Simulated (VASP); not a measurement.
# BiW in VASP: notebook, part 2 of 2

VASP 6.6.1.

## Step 4: Single point, PBE (atom 3 (Bi) moved 0.08 Å along x)

INCAR reads:

```
SYSTEM = BiW
PREC = Accurate
ENCUT = 520
EDIFF = 1E-6
ISMEAR = 0
SIGMA = 0.05
LREAL = .FALSE.
LASPH = .TRUE.
NELM = 80
ALGO = Fast
ISIF = 2
LWAVE = .FALSE.
LCHARG = .FALSE.
GGA = PE
NBANDS = 37
```

KPOINTS reads:

```
regular mesh
0
G
  10 10 6
  0 0 0
```

POSCAR reads:

```
BiW
1.0
    4.6262075996      0.0000000000      0.0000000000
   -2.3131037998      4.0064133044      0.0000000000
    0.0000000000      0.0000000000      5.1528347002
W Bi
2 2
Direct
    0.0000000000      0.0000000000      0.0000000000
    0.0000000000      0.0000000000      0.5000000000
    0.3506261154      0.6666666667      0.2500000000
    0.6666666667      0.3333333333      0.7500000000
```

Potentials or basis: VASP PAW PBE potentials, release 64 (W_sv, Bi_d).

Launch:

```console
cat potpaw_PBE.64/W_sv/POTCAR potpaw_PBE.64/Bi_d/POTCAR > POTCAR
mpirun -np 1 vasp_std > vasp.out
```

OUTCAR:

```text
SYSTEM = BiW
   PREC = Accurate
   ENCUT = 520
   EDIFF = 1E-6
   ISMEAR = 0
   LREAL = .FALSE.
   LASPH = .TRUE.
   NELM = 80
   ISIF = 2
   GGA = PE

 ion  position               nearest neighbor table
   1  0.000  0.000  0.000-   2 2.58   2 2.58   3 2.90   4 2.97   4 2.97   4 2.97   3 2.97   3 3.03

   2  0.000  0.000  0.500-   1 2.58   1 2.58   3 2.90   4 2.97   4 2.97   4 2.97   3 2.97   3 3.03

   3  0.351  0.667  0.250-   1 2.90   2 2.90   1 2.97   2 2.97   1 3.03   2 3.03   4 3.66   4 3.66
                             4 3.71   4 3.71   4 3.76   4 3.76
   4  0.667  0.333  0.750-   1 2.97   2 2.97   1 2.97   2 2.97   1 2.97   2 2.97   3 3.66   3 3.66
                             3 3.71   3 3.71   3 3.76   3 3.76

  LATTYP: Found a hexagonal cell.
 ALAT       =     4.6262075996
 C/A-ratio  =     1.1138355963

  Lattice vectors:

 A1 = (   4.6262075996,   0.0000000000,   0.0000000000)
 A2 = (  -2.3131037998,   4.0064133044,   0.0000000000)
 A3 = (   0.0000000000,   0.0000000000,   5.1528347002)

Analysis of symmetry for initial positions (statically):
=====================================================================
 Subroutine PRICEL returns:
 Original cell was already a primitive cell.

 Routine SETGRP: Setting up the symmetry group for a
 hexagonal supercell.

 Subroutine GETGRP returns: Found  2 space group operations
 (whereof  1 operations were pure point group operations)
 out of a pool of 24 trial point group operations.

The static configuration has the point symmetry C_1 .
 The point group associated with its full space group is C_1h.

Analysis of symmetry for dynamics (positions and initial velocities):
=====================================================================
 Subroutine PRICEL returns:
 Original cell was already a primitive cell.

 Routine SETGRP: Setting up the symmetry group for a
 hexagonal supercell.

 Subroutine GETGRP returns: Found  2 space group operations
 (whereof  1 operations were pure point group operations)
 out of a pool of 24 trial point group operations.

The dynamic configuration has the point symmetry C_1 .
 The point group associated with its full space group is C_1h.

 Subroutine INISYM returns: Found  2 space group operations
 (whereof  1 operations are pure point group operations),
 and found     1 'primitive' translations

----------------------------------------------------------------------------------------

                                     Primitive cell

  volume of cell :      95.5052

  direct lattice vectors                    reciprocal lattice vectors
     4.626207600  0.000000000  0.000000000     0.216159776  0.124799905  0.000000000
    -2.313103800  4.006413304  0.000000000     0.000000000  0.249599810  0.000000000
     0.000000000  0.000000000  5.152834700     0.000000000  0.000000000  0.194067937

  length of vectors
     4.626207600  4.626207600  5.152834700     0.249599810  0.249599810  0.194067937

  position of ions in fractional coordinates (direct lattice)
     0.000000000  0.000000000  0.000000000
     0.000000000  0.000000000  0.500000000
     0.350626115  0.666666667  0.250000000
     0.666666667  0.333333333  0.750000000

  ion indices of the primitive-cell ions
   primitive index   ion index
                 1           1
[... 29 lines left out ...]

 Following reciprocal coordinates:
            Coordinates               Weight
  0.000000  0.000000  0.000000      1.000000
  0.100000 -0.000000  0.000000      2.000000
  0.000000  0.100000  0.000000      2.000000
 -0.100000  0.100000  0.000000      2.000000
  0.200000 -0.000000  0.000000      2.000000
  0.000000  0.200000  0.000000      2.000000
[... 16 lines left out ...]
 -0.200000  0.300000  0.000000      2.000000
  0.100000  0.200000  0.000000      2.000000
 [... further k-points ...]
   k-points           NKPTS =    208   k-points in BZ     NKDIM =    208   number of bands    NBANDS=     37
   number of dos      NEDOS =    301   number of ions     NIONS =      4
   total plane-waves  NPLWV =  51840
   dimension x,y,z NGX =    36 NGY =   36 NGZ =   40
   dimension x,y,z NGXF=    72 NGYF=   72 NGZF=   80
   ions per type =               2   2
   NGX,Y,Z   is equivalent  to a cutoff of  12.94, 12.94, 12.91 a.u.
   NGXF,Y,Z  is equivalent  to a cutoff of  25.87, 25.87, 25.81 a.u.
 SYSTEM =  BiW
   PREC   = accura    normal or accurate (medium, high low for compatibility)
   ISTART =      0    job   : 0-new  1-cont  2-samecut
   ICHARG =      2    charge: 1-file 2-atom 10-const
   ISPIN  =      1    spin polarized calculation?
   LNONCOLLINEAR =      F non collinear calculations
   LSORBIT =      F    spin-orbit coupling
   LASPH  =      T    aspherical Exc in radial PAW
   ENCUT  =  520.0 eV  38.22 Ry    6.18 a.u.   8.60  8.60  9.58*2*pi/ulx,y,z
   NELM   =     80;   NELMIN=  2; NELMDL= -5     # of ELM steps
   EDIFF  = 0.1E-05   stopping-criterion for ELM
   LREAL  =      F    real-space projection
   EDIFFG = 0.1E-04   stopping-criterion for IOM
   NSW    =      0    number of steps for IOM
   IBRION =     -1    ionic relax: 0-MD 1-quasi-New 2-CG
   NFREE  =      0    steps in history (QN), initial steepest desc. (CG)
   ISIF   =      2    stress and relaxation
   ISYM   =      2    0-nonsym 1-usesym 2-fastsym
   POTIM  = 0.5000    time-step for ionic-motion
   TEBEG  =    0.0;   TEEND  =   0.0 temperature during run
   PSTRESS=    0.0 pullay stress
   NELECT =      58.0000    total number of electrons
   NUPDOWN=      -1.0000    fix difference up-down
   EMIN   =  10.00;   EMAX   =-10.00  energy-range for DOS
   EFERMI =   0.00;   METHOD = LEGACY
   ISMEAR =     0;   SIGMA  =   0.05  broadening in eV -4-tet -1-fermi 0-gaus
   EFERMI_NEDOS =   21; number of points for ismear=-14 and -15
   IALGO  =     68    algorithm
   IMIX   =      4    mixing-type and parameters
     AMIX     =   0.40;   BMIX     =  1.00
     AMIX_MAG =   1.60;   BMIX_MAG =  1.00
  volume/ion in A,a.u.               =      23.88       161.13
  Fermi-wavevector in a.u.,A,eV,Ry     =   1.386357  2.619835 26.150210  1.921986
  Thomas-Fermi vector in A             =   2.510681
   LORBIT       =      0    0 simple, 1 ext, 2 COOP (PROOUT), +10 PAW based schemes
   GGA     = PE    functional components
   LHFCALC =     F    Hartree Fock is set to
   AEXX    =    0.0000 exact exchange contribution
   IVDW    =     0    specifies the selected vdW correction
   LEPSILON=     F    determine dielectric tensor
   LRPA    =     F    only Hartree local field effects (RPA)
 non-spin polarized calculation
 RMM-DIIS sequential band-by-band and
 Gauss-broadening in eV      SIGMA  =   0.05
  energy-cutoff  :      520.00
  volume of cell :       95.51
 maximum number of plane-waves:      2598
 NGX is ok and might be reduce to    36

 number of electron      58.0000000 magnetization

 Free energy of the ion-electron system (eV)
  ---------------------------------------------------
  ext. energy  EPLUGINS =         0.00000000
  ---------------------------------------------------
  free energy    TOTEN  =       -29.70289508 eV

  energy without entropy =      -29.69823861  energy(sigma->0) =      -29.70056685

 E-fermi :   8.4121     XC(G=0): -11.3010

 val. band max:        8.4104787021   @ k =   0.5000   0.5000   0.5000
 cond. band min:       8.4140058647   @ k =   0.5000  -0.1000   0.5000
 fundamental gap:      0.0035271625
 Fermi energy:         8.4121270359

 k-point     1 :       0.0000    0.0000    0.0000
  band No.  band energies     occupation
      1     -65.3405      2.00000
      2     -65.2179      2.00000
      3     -30.2125      2.00000
      4     -29.6407      2.00000
      5     -29.6399      2.00000
      6     -29.4627      2.00000
[... 949 lines left out ...]
     36      12.6839      0.00000
     37      13.7195      0.00000

 [... further k-points ...]

------------------------ aborting loop because EDIFF is reached ----------------------------------------

  FORCE on cell =-STRESS in cart. coord.  units (eV):
  Direction    XX          YY          ZZ          XY          YZ          ZX
  --------------------------------------------------------------------------------------
  -------------------------------------------------------------------------------------
  Total        0.1712517      0.0718352      0.2474934      0.6626083      0.0000000      0.0000000
  in kB        2.8728852      1.2050932      4.1519023     11.1157906      0.0000000      0.0000000
  external PRESSURE =       2.7432936 kB  Pullay stress =       0.0000000 kB

 VOLUME and BASIS-vectors are now :
 -----------------------------------------------------------------------------
  energy-cutoff  :      520.00
  volume of cell :       95.51
      direct lattice vectors                 reciprocal lattice vectors
     4.626207600  0.000000000  0.000000000     0.216159776  0.124799905  0.000000000
    -2.313103800  4.006413304  0.000000000     0.000000000  0.249599810  0.000000000
     0.000000000  0.000000000  5.152834700     0.000000000  0.000000000  0.194067937

 POSITION                                       TOTAL-FORCE (eV/Angst)
 -----------------------------------------------------------------------------------
      0.00000      0.00000      0.00000         0.276534      0.025748     -0.017848
      0.00000      0.00000      2.57642         0.276534      0.025748      0.017848
      0.08000      2.67094      1.28821        -0.633679     -0.049277      0.000000
      2.31310      1.33547      3.86463         0.080611     -0.002220      0.000000
 -----------------------------------------------------------------------------------
    total drift:                                0.000203     -0.000016     -0.000000

  FREE ENERGIE OF THE ION-ELECTRON SYSTEM (eV)
  ---------------------------------------------------
  free  energy   TOTEN  =       -29.7028950791 eV

  energy  without entropy=      -29.6982386141  energy(sigma->0) =      -29.70056685
```

OSZICAR:

```text
N       E                     dE             d eps       ncg     rms          rms(c)
DAV:   1     0.711242925918E+03    0.71124E+03   -0.31319E+04 15752   0.195E+03
DAV:   2     0.340266152070E+02   -0.67722E+03   -0.66341E+03 15500   0.570E+02
DAV:   3    -0.276018991351E+02   -0.61629E+02   -0.59451E+02 18006   0.175E+02
DAV:   4    -0.304995693115E+02   -0.28977E+01   -0.28406E+01 19403   0.364E+01
DAV:   5    -0.306034501996E+02   -0.10388E+00   -0.10377E+00 20775   0.682E+00    0.202E+01
RMM:   6    -0.298397796985E+02    0.76367E+00   -0.14488E+00 17610   0.637E+00    0.832E+00
RMM:   7    -0.296990031687E+02    0.14078E+00   -0.50010E-01 19621   0.472E+00    0.178E+00
RMM:   8    -0.297025925982E+02   -0.35894E-02   -0.11240E-01 21893   0.186E+00    0.422E-01
RMM:   9    -0.297025582070E+02    0.34391E-04   -0.18499E-02 20249   0.115E+00    0.218E-01
RMM:  10    -0.297027708772E+02   -0.21267E-03   -0.76284E-03 25599   0.525E-01    0.117E-01
RMM:  11    -0.297028961465E+02   -0.12527E-03   -0.96845E-04 24595   0.167E-01    0.313E-02
RMM:  12    -0.297028976127E+02   -0.14662E-05   -0.13078E-04 24105   0.665E-02    0.121E-02
RMM:  13    -0.297028953648E+02    0.22479E-05   -0.24773E-05 22236   0.332E-02    0.362E-03
RMM:  14    -0.297028950791E+02    0.28568E-06   -0.68365E-06 18323   0.155E-02
   1 F= -.29702895E+02 E0= -.29700567E+02  d E =-.465646E-02
```

stdout:

```text
POSCAR found type information on POSCAR W Bi
 POSCAR found :  2 types and       4 ions
 scaLAPACK will be used
 LDA part: xc-table for (Slater+PW92), standard interpolation
 POSCAR, INCAR and KPOINTS ok, starting setup
 FFT: planning ... GRIDC
 FFT: planning ... GRID_SOFT
 FFT: planning ... GRID
 WAVECAR not read
 entering main loop
```

Run time: 21 min. Hardware: 1 thread of AMD EPYC 7R13, shared host; peak memory 0.67 GiB.

Results:

```
Free energy            : -29.7029 eV
Pressure               : 0.3 GPa
Largest force          : 0.636 eV/Å
Band gap on the k mesh : zero (bands 29 and 30 overlap by 1.34 eV)
```

Forces in eV/Å, atoms in the order of the input:
```
W    0.277  0.026 -0.018
W    0.277  0.026  0.018
Bi  -0.634 -0.049  0.000
Bi   0.081 -0.002  0.000
```

Caveat: the cell differs from its parent crystal (atom 3 (Bi) moved 0.08 Å along x); spin-orbit coupling is left out, which moves the levels of the heavy elements.

## Step 5: The runs side by side

| task | cell | cutoff (eV) | gap on the mesh (eV) | pressure (GPa) |
| --- | --- | --- | --- | --- |
| relaxation of shape and atoms at fixed volume | relaxed from a = 4.554, b = 4.554, c = 5.106 Å, angles 90.0, 90.0, 120.0°, 4 atoms, atomic positions A | 600 | none | 5.1 |
| relaxation of shape and atoms at fixed volume | relaxed from a = 4.595, b = 4.595, c = 5.118 Å, angles 90.0, 90.0, 120.0°, 4 atoms, atomic positions A | 600 | none | 2.4 |
| single point | a = 4.626, b = 4.626, c = 5.153 Å, angles 90.0, 90.0, 120.0°, 4 atoms, atomic positions B | 520 | none | 0.3 |

Alike in all rows: level PBE; potentials or basis VASP PAW PBE potentials, release 64 (W_sv, Bi_d); no spin polarisation; k mesh 10 × 10 × 6; smearing gaussian 0.05 eV.

Caveats: spin-orbit coupling is left out, which moves the levels of the heavy elements.

Total energies depend on the potentials used, so only differences within one code and one set of settings carry meaning.

The gap in the log of VASP goes by the Fermi energy; the results here count the filled bands.